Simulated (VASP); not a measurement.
GaAs: single point with PBE

The system is GaAs.

```
Ga As
1.0
     2.69904    0.00000    0.00000
     0.00000    5.44935    0.00000
     0.00000    0.00000    3.05312
Ga As
1 1
Direct
  0.00000 0.50000 0.82477
  0.00000 0.00000 0.82523
```

This cell differs from its parent crystal: strain +0.1125 x Voigt [0, 0, 1, 0, 0, 0].

```yaml
Program: VASP 6.6.1
Task: single point
Functional: PBE
Potentials_or_basis: VASP PAW PBE potentials, release 64 (Ga_d, As)
Cutoff: 520 eV
k_mesh: 22 × 12 × 22
Occupations: gaussian, width 0.15 eV
Spin: no spin polarisation
Dipole_correction: no
Further_INCAR_settings: ALGO = Normal; EDIFF = 1e-06; NBANDS = 16
```

- Pressure: -4.1 GPa
- Band gap on the k mesh: zero (band 9 reaches 6.96 eV, above the bottom of band 10 at 2.64 eV)

Stress tensor (GPa, compression positive):
```
-2.24  0.00  0.00
 0.00 -1.36  0.00
 0.00  0.00 -8.58
```

Levels at points of the mesh, in eV from the Fermi level:
```tsv
k point	band 6	band 7	band 8	band 9	band 10	band 11	band 12	band 13
(0.00, 0.00, 0.00)	-12.92	-7.19	-4.97	2.34	5.87	7.08	7.46	7.61
(0.50, 0.00, 0.00)	-9.53	-5.42	-2.67	-1.97	-1.26	3.96	4.76	10.19
(0.00, 0.50, 0.00)	-12.76	-8.89	-0.41	0.93	2.53	6.03	6.70	7.83
(0.50, 0.50, 0.00)	-9.44	-5.06	-4.73	-2.39	2.83	4.58	4.90	7.91
(0.00, 0.00, 0.50)	-11.14	-5.11	-4.53	-3.22	-1.16	3.55	7.06	8.91
(0.50, 0.00, 0.50)	-7.71	-3.86	-2.10	-0.44	0.36	0.71	2.27	3.49
(0.00, 0.50, 0.50)	-11.05	-6.38	-4.64	-2.51	1.44	3.10	7.18	7.79
(0.50, 0.50, 0.50)	-7.66	-3.59	-2.31	-1.78	-0.23	1.17	4.18	5.03
```

It took 4.1 min on 1 thread of AMD EPYC 9R45 96-Core Processor (Zen 5), on a shared host, peak memory 0.75 GiB.

Caveat: the cell differs from its parent crystal (strain +0.1125 x Voigt [0, 0, 1, 0, 0, 0]).
